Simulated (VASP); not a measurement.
Here is a VASP 6.6.1 calculation.

The input INCAR:

```
PREC = Accurate ; ENCUT = 500
EDIFF = 1E-7 ; ISMEAR = 1
SIGMA = 0.1 ; LREAL = F
LASPH = T ; NELM = 120
ALGO = Normal ; ISIF = 3
LWAVE = F ; LCHARG = F
GGA = PS ; IBRION = 2
NSW = 80 ; EDIFFG = -0.03
GGA_COMPAT = F ; NELMIN = 4
```

Contents of KPOINTS:

```
Automatic mesh
0
Gamma
  9 9 5
```

File POSCAR:

```
Pt
1.0
    2.7606656200      0.0000000000      0.0000000000
   -1.3803328100      2.3908065500      0.0000000000
    0.0000000000      0.0000000000      4.7921340000
Pt
2
Direct
    0.6666666689      0.3333333305      0.7500000000
    0.3333333311      0.6666666695      0.2500000000
```

Potentials or basis: VASP PAW PBE potentials, release 64 (Pt).

Command:

```bash
$ cat potpaw_PBE.64/Pt/POTCAR > POTCAR
$ mpirun -np 1 vasp_std > vasp.out
```

**Question.** What does it give for the relaxed cell?

**Answer.** a = 2.722 Å, b = 2.722 Å, c = 4.702 Å, α = 90.00°, β = 90.00°, γ = 120.00°.

**Question.** Predict the band gap on the k mesh.

**Answer.** Zero (bands 10 and 11 overlap by 1.10 eV).

**Question.** Predict the space group after relaxing (to 0.1 Å).

**Answer.** P6_3/mmc (No. 194).

**Question.** What does it give for the relaxed volume?

**Answer.** 15.08 Å³/atom.

Step by step:
| step | energy change (eV) | largest force (eV/Å) | pressure (GPa) | volume (Å³) |
| --- | --- | --- | --- | --- |
| 1 | 0.0000 | 0.0000 | -11.66 | 31.63 |
| 2 | 0.4355 | 0.0000 | 50.26 | 26.65 |
| 3 | -0.0545 | 0.0000 | -0.65 | 30.27 |
| 4 | -0.0546 | 0.0000 | -0.15 | 30.22 |
| 5 | -0.0546 | 0.0000 | 0.11 | 30.19 |
| 6 | -0.0551 | 0.0000 | 0.17 | 30.17 |

Caveat: the PAW data sets were made with another functional, which shifts forces and pressure a little; spin-orbit coupling is left out, which moves the levels of the heavy elements.

Cost: the PBEsol cell relaxation behind this (2 atoms in its input) needed 60 s of wall time on one MPI rank of Intel Xeon 8481C. The host was shared with other jobs, which can slow a run.
